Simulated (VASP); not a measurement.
The system is AlNi3.

```xyz
4
Lattice="3.6000 0.0000 0.0000 0.0000 3.6000 0.0000 0.0000 0.0000 3.6000" Properties=species:S:1:pos:R:3 pbc="T T T"
Al    0.0000    0.0000    0.0000
Ni    1.8000    1.8000    0.0000
Ni    1.8000    0.0000    1.8000
Ni    0.0000    1.8000    1.8000
```

Base run:

```yaml
Program: VASP 6.6.1
Functional: PBE
Potentials_or_basis: VASP PAW PBE potentials, release 64 (Al, Ni)
Cutoff: 600 eV
k_mesh: 8 × 8 × 8
Occupations: fermi-dirac, width 0.1 eV
Spin: collinear spin
Starting_moments: "[0.0, 0.1, 0.1, 0.1] μB"
```

Its results: pressure -4.6 GPa; net moment 0.08 μB per cell.

Question: The run is repeated on the same cell with these changes: moments at the start from [0.0, 0.1, 0.1, 0.1] to [0.0, 0.02, 0.02, 0.02]. What comes out?

Answer: Pressure -4.2 GPa; net moment 0.01 μB per cell.

Caveats: the cell stands under tension.

Cost: of two timed runs behind this (PBE single point; inputs of 4 atoms), the shorter needed 85 s of wall time and the longer 94 s, on one MPI rank of Intel Xeon 8481C. Launch command: `mpirun -np 1 vasp_std > vasp.out`. The hosts were shared with other jobs.
